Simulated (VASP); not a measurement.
A run of VASP 6.6.1:

The input INCAR:

```
PREC = Accurate
ENCUT = 500
EDIFF = 1E-7
ISMEAR = 0
SIGMA = 0.1
LREAL = False
LASPH = True
NELM = 120
ALGO = Normal
ISIF = 3
LWAVE = False
LCHARG = False
GGA = PE
IBRION = 2
NSW = 90
EDIFFG = -0.04
GGA_COMPAT = False
NELMIN = 4
```

The input KPOINTS:

```
Automatic mesh
0
Gamma
  4 4 4
```

Contents of POSCAR:

```
PdRuS3
1.0
    4.4078868919      0.0000000000      0.0000000000
    0.0000000000      4.4078868919      0.0000000000
    0.0000000000      0.0000000000      4.4078868919
Ru Pd S
1 1 3
Direct
    0.5000000000      0.5000000000      0.5000000000
    0.0000000000      0.0000000000      0.0000000000
    0.0000000000      0.5000000000      0.5000000000
    0.5000000000      0.0000000000      0.5000000000
    0.5000000000      0.5000000000      0.0000000000
```

Potentials or basis: VASP PAW PBE potentials, release 64 (Ru_pv, Pd, S).

The run is started by

```bash
$ cat potpaw_PBE.64/Ru_pv/POTCAR potpaw_PBE.64/Pd/POTCAR potpaw_PBE.64/S/POTCAR > POTCAR
$ mpirun -np 1 vasp_std > vasp.out
```

Hardware: 1 thread of Intel Xeon 8481C (shared host).

Task: Estimate the wall time of this run.

Result: Wall time 64 s on 1 thread of Intel Xeon 8481C (shared host), peak memory 0.19 GiB. Counts: scf iterations 49, k points 10, ion steps 3.
